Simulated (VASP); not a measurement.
A run of VASP 6.6.1:

Contents of INCAR:

```
ALGO = Normal ; EDIFF = 1E-6
ENCUT = 500 ; GGA = PE
GGA_COMPAT = False ; ISIF = 2
ISMEAR = 0 ; LASPH = True
LCHARG = False ; LMAXMIX = 6
LREAL = False ; LWAVE = False
NBANDS = 29 ; NELM = 200
PREC = Accurate ; SIGMA = 0.15
```

Contents of KPOINTS:

```
k-points
0
Gamma
  2 3 2
```

POSCAR

```
LaPSe4
1.0
    5.4844155459      0.0000000000     -0.9481666099
    0.0000000000      4.1574415271      0.0000000000
   -1.0801406794      0.0000000000      7.3589687433
La P Se
1 1 4
Direct
    0.0000000000      0.0000000000      0.0000000000
    0.0000000000      0.5000000000      0.5000000000
    0.2563403704      0.0000000000      0.4414823280
    0.2711782460      0.5000000000      0.8391172891
    0.7288217540      0.5000000000      0.1608827109
    0.7436596296      0.0000000000      0.5585176720
```

Potentials or basis: VASP PAW PBE potentials, release 64 (La, P, Se).

Run with:

```bash
$ cat potpaw_PBE.64/La/POTCAR potpaw_PBE.64/P/POTCAR potpaw_PBE.64/Se/POTCAR > POTCAR
$ mpirun -np 1 vasp_std > vasp.out
```

Hardware: 1 thread of Intel(R) Xeon(R) Processor (Emerald Rapids) (shared host).

Problem. How long does it take, and how much memory?

Solution. Run time: 42 s on 1 thread of Intel(R) Xeon(R) Processor (Emerald Rapids), with other jobs on the host, peak memory 0.26 GiB. Counts: scf iterations 15, k points 8.
